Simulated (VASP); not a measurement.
Input of a VASP 6.6.1 run:

Contents of INCAR:

```
PREC = Accurate
ENCUT = 520
EDIFF = 1E-7
ISMEAR = -1
SIGMA = 0.05
LREAL = Auto
LASPH = True
NELM = 60
ALGO = Normal
ISIF = 2
LWAVE = False
LCHARG = False
GGA = PE
IVDW = 12
NBANDS = 40
```

The input KPOINTS:

```
Automatic mesh
0
Gamma
  2 3 1
```

File POSCAR:

```
Li12Mg4HN
1.0
   10.4496640000      0.0000000000      0.0000000000
    0.0000000000      5.2686440000      0.0000000000
    0.0000000000      0.0000000000     19.1742270000
Li Mg N H
12 4 1 1
Direct
    0.0438961482      0.8341615034      0.1292672711
    0.8120452485      0.4655846931      0.1733472750
    0.7717090234      0.9977899437      0.0907520288
    0.5438930859      0.3341656791      0.1292672711
    0.3092443929      0.9655805175      0.1729248329
    0.2717025160      0.4977941193      0.0907520288
    0.1272002621      0.8599935771      0.2865565324
    0.8990528308      0.4335650691      0.3036889049
    0.8517498744      0.9554830427      0.2390448387
    0.6312834556      0.3749731430      0.2846946581
    0.4019459382      0.9744632585      0.3242321059
    0.3525185116      0.4598147075      0.2368022450
    0.0000000000      0.3369367906      0.0521533410
    0.4999969377      0.8369326149      0.0521533410
    0.0900698817      0.3458195316      0.2122797441
    0.5897510197      0.8457014746      0.2106890672
    0.9112637497      0.5202666948      0.4276417506
    0.9181539234      0.5697101569      0.4800923657
```

Potentials or basis: VASP PAW PBE potentials, release 64 (Li_sv, Mg, N, H).

Command:

```console
$ cat potpaw_PBE.64/Li_sv/POTCAR potpaw_PBE.64/Mg/POTCAR potpaw_PBE.64/N/POTCAR potpaw_PBE.64/H/POTCAR > POTCAR
$ mpirun -np 1 vasp_std > vasp.out
```

(1) Estimate the largest force.

(2) Estimate the band gap on the k mesh.

Answers

(1) 2.094 eV/Å.

(2) zero (bands 25 and 26 overlap by 0.14 eV).

Caveat: the k points lie up to 0.40 Å⁻¹ apart; there is no dipole correction, which matters where the two faces differ.

Cost: the PBE+D3(BJ) single point behind this (18 atoms in its input) took 9.2 min of wall time on one MPI rank of AMD EPYC 7R13 (Zen 3). The host was shared, so the time is rough.
